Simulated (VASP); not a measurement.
Runs of VASP 6.6.1 on Ca. The structure is that of space group Fm-3m (No. 225), or close to it. The cells are those of the table. 

| level | spin | cell | k mesh | cutoff (eV) | smearing | grid for exact exchange (PRECFOCK) | share of exact exchange | screening parameter | gap on the mesh (eV) | pressure (GPa) |
| --- | --- | --- | --- | --- | --- | --- | --- | --- | --- | --- |
| r2SCAN | off | a = 3.898 Å, angles 60.0°, 1 atom | 8 × 8 × 8 | 550 | fermi-dirac 0.05 eV | - | - | - | none | (c) |
| PBE | off | a = 3.952, b = 3.991, c = 3.991 Å, angles 59.3, 60.3, 60.3°, 1 atom | 8 × 8 × 8 | 500 | fermi-dirac 0.05 eV | - | - | - | none | -0.9 |
| r2SCAN | off | a = 3.871 Å, angles 60.0°, 1 atom | 8 × 8 × 8 | 550 | fermi-dirac 0.05 eV | - | - | - | none | (a) |
| r2SCAN | off | a = 3.952 Å, angles 60.0°, 1 atom | 8 × 8 × 8 | 550 | fermi-dirac 0.05 eV | - | - | - | none | -0.1 |
| r2SCAN | off | a = 4.029 Å, angles 60.0°, 1 atom | 8 × 8 × 8 | 550 | fermi-dirac 0.05 eV | - | - | - | none | (b) |
| HSE06 | collinear | a = 3.952 Å, angles 60.0°, 1 atom | 6 × 6 × 6 | 520 | gaussian 0.05 eV | Normal | 0.25 | 0.2079 1/Å | none | 0.0 |
| r2SCAN | off | a = 3.978 Å, angles 60.0°, 1 atom | 8 × 8 × 8 | 550 | fermi-dirac 0.05 eV | - | - | - | none | -0.5 |
| HSE06 | off | a = 4.054 Å, angles 60.0°, 1 atom | 4 × 4 × 4 | 400 | methfessel-paxton 0.1 eV | Normal | 0.25 | 0.2079 1/Å | none | -1.3 |

Alike in all rows: task single point; potentials or basis VASP PAW PBE potentials, release 64 (Ca_sv).

**Question.** Estimate the missing entries.

**Answer.** (a) 1.1; (b) -1.0; (c) 0.6.

Caveats: some runs use coarse meshes; the PAW data sets were made with another functional, which shifts forces and pressure a little (at least some runs).

A gap of «none» marks levels without a gap at the run's occupations.

Wall time of the runs: PBE single point, 23 s; r2SCAN single point (5 runs), 30 to 41 s each; HSE06 single point (2 runs), 4 to 68 min each. They ran on one MPI rank of various AMD EPYC and Intel Xeon processors. Launch command: `mpirun -np 1 vasp_std > vasp.out`. Each time covers all that its run computed. The hosts were shared, so the times are rough.
